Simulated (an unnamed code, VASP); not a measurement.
Two plane-wave programs on B2W

File INCAR:

```
PREC = Accurate
ENCUT = 500
EDIFF = 1E-7
ISMEAR = 1
SIGMA = 0.0439
LREAL = False
LASPH = True
NELM = 120
ALGO = Normal
ISIF = 3
LWAVE = False
LCHARG = False
IBRION = 2
NSW = 60
EDIFFG = -0.01
GGA_COMPAT = False
NELMIN = 4
```

The input KPOINTS:

```
regular mesh
0
Gamma
  7 7 7
```

POSCAR

```
B2W
1.0
    0.0000000000      2.6921050000      0.0000000000
    2.6921050000      0.0000000000      0.0000000000
    1.3460520000      1.3460520000     -3.3022710000
W B
1 2
Direct
    0.0000000000      0.0000000000      0.0000000000
    0.3330000000      0.3330000000      0.3340000000
    0.6670000000      0.6670000000      0.6660000000
```

Input for the unnamed code:

```yaml
crystal:
  lattice:
    - [0.0, 2.692105, 0.0]
    - [2.692105, 0.0, 0.0]
    - [1.346052, 1.346052, -3.302271]
  atoms:
    - { symbol: W, position: [0.0, 0.0, 0.0] }
    - { symbol: B, position: [0.333, 0.333, 0.334] }
    - { symbol: B, position: [0.667, 0.667, 0.666] }
  symmetry: { tolerance: 0.0003 }
kpoints:
  mp_grid: { grid: [7, 7, 7], shift: [0, 0, 0] }
magnetization:
  spin_polarized: false
scf:
  occupations: { method: cold, width: 0.0439 }
  convergence: { dr2_threshold: 1.0e-08 }
hamiltonian:
  pseudopotentials: { kind: paw }
  xc: lda
basis:
  ecutwfc: 420
output:
  forces: true
  stress: true
  eigenvalues: true
relax:
  max_steps: 40
  cell: {}
```

Alike in both runs: task relaxation of cell and atoms; functional LDA; k mesh 7 × 7 × 7; no spin polarisation.

|  | VASP | unnamed code |
| --- | --- | --- |
| version | VASP 6.6.1 | unnamed code |
| potentials or method | VASP PAW LDA potentials, release 64 (W_sv, B) | PAW plane waves |
| plane-wave cutoff (eV) | 500 | 420 |
| occupations | methfessel-paxton of order 1, width 0.0439 eV | cold, width 0.0439 eV |
| valence electrons in the cell | 20 | 20 |

VASP gave:

```
gap on the k mesh at the Fermi level, each at its own relaxed structure (eV)  : none
relaxed volume (Å³/atom)                                                      : 9.17
relaxed length of the cell vector where the two differ most in proportion (Å) : 2.718
```

Task: Which values does the unnamed code return?

Result: gap on the k mesh at the Fermi level, each at its own relaxed structure (eV): none; relaxed volume (Å³/atom): 9.12; relaxed length of the cell vector where the two differ most in proportion (Å): 2.713.

LDA's correlation is that of Perdew and Zunger in VASP and of Perdew and Wang (1992) in the unnamed code. A gap of «none» marks a metal or a gap that the smearing closes. The unnamed code's warnings: stress scf threshold loose.

The k mesh is coarse, so the values compare programs but aren't converged. Neither program's run includes spin-orbit coupling.

How long it took:

|  | unnamed code | VASP |
| --- | --- | --- |
| wall time | 16 s | not given |
| run on | 1 thread | 1 core |
| processor | Arm Neoverse V1 | Intel Xeon 8481C |
| launch command | `dft run input.yaml --threads 1 --pin off --max-ram 2560MiB --backend cpu --events-out ev --progress --plain --runs-dir out` | `mpirun -np 1 vasp_std > vasp.out` |

Each run was timed once on a host shared with other jobs, which can slow it. The unnamed code's time covers its whole relaxation, of 13 steps. The unnamed code was a development build. These times show the scale of the cost.
